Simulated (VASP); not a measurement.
Write the native input for VASP 6.6.1 that does the following.

| Property | Result |
| --- | --- |
| Task | single point |
| Functional | PBE |
| Potentials or basis | VASP PAW PBE potentials, release 64 (Mg) |
| Cutoff | 520 eV |
| k mesh | 2 × 2 × 2, shifted |
| Occupations | fermi-dirac, width 0.1034 eV |
| Spin | no spin polarisation |
| Dipole correction | no |
| Further INCAR settings | LREAL = Auto; ALGO = Normal; EDIFF = 1e-07; NBANDS = 33 |

The structure of Mg lies in POSCAR:

```
Mg
1.0
    0.0000000001      5.6317694926      5.2788948365
   -4.8772554489     -2.8158847463      5.2788948365
    4.8772554488     -2.8158847463      5.2788948365
Mg
18
Direct
    0.3288664119      0.6621120452      0.2787683759
    0.6303839127      0.6588351831      0.9291257212
    0.3337413585      0.3298367796      0.6296408427
    0.2865651569      0.9953959887      0.9221068195
    0.6595101245      0.3226418768      0.2668438972
    0.9270180513      0.6500234869      0.6432112540
    0.9493956431      0.3322509015      1.0002409287
    0.6540729807      0.9999259204      0.6590852535
    0.9802362046      0.9506714511      0.2846185789
    0.3518848110      0.7479977606      0.6467926863
    0.7057714306      0.6942150397      0.3829668355
    0.3755754942      0.4043405519      0.0276393479
    0.3923086495      0.0301587934      0.2659516511
    0.7481836637      0.3409156730      0.6723725789
    0.0049298573      0.6708829299      0.0048126299
    0.0598863977      0.3765638192      0.3500136413
    0.7257403731      0.0572545676     -0.0217884524
    0.0360515835      0.0184086296      0.7144236396
```

This cell differs from its parent crystal: dynamics (nvt langevin) at 1200 K, volume x 1.04, from the last frame before.

The input as run:

INCAR

```
SYSTEM = Mg
  PREC = Accurate
  ENCUT = 520
  EDIFF = 1E-7
  ISMEAR = -1
  SIGMA = 0.1034
  LREAL = Auto
  LASPH = .TRUE.
  NELM = 60
  ALGO = Normal
  ISIF = 2
  LWAVE = .FALSE.
  LCHARG = .TRUE.
  GGA = PE
  LELF = .TRUE.
  LVHAR = .TRUE.
  NBANDS = 33
```

KPOINTS

```
Automatic mesh
0
Gamma
  2 2 2
  0.5 0.5 0.5
```

Potentials or basis: VASP PAW PBE potentials, release 64 (Mg).

Launch:

```bash
$ cat potpaw_PBE.64/Mg/POTCAR > POTCAR
$ mpirun -np 1 vasp_std > vasp.out
```

It gave:

- Pressure: 0.3 GPa
- Largest force: 1.291 eV/Å
- Band gap on the k mesh: zero (filled and empty bands overlap)

Caveat: the k points lie up to 0.42 Å⁻¹ apart; the atoms stand as in a frame of molecular dynamics; forces of over 1 eV/Å act on the atoms, so gaps and moduli don't describe the material at rest.

Wall time 4 min on 1 thread of Intel Xeon 8259CL, on a shared host, peak memory 0.47 GiB.
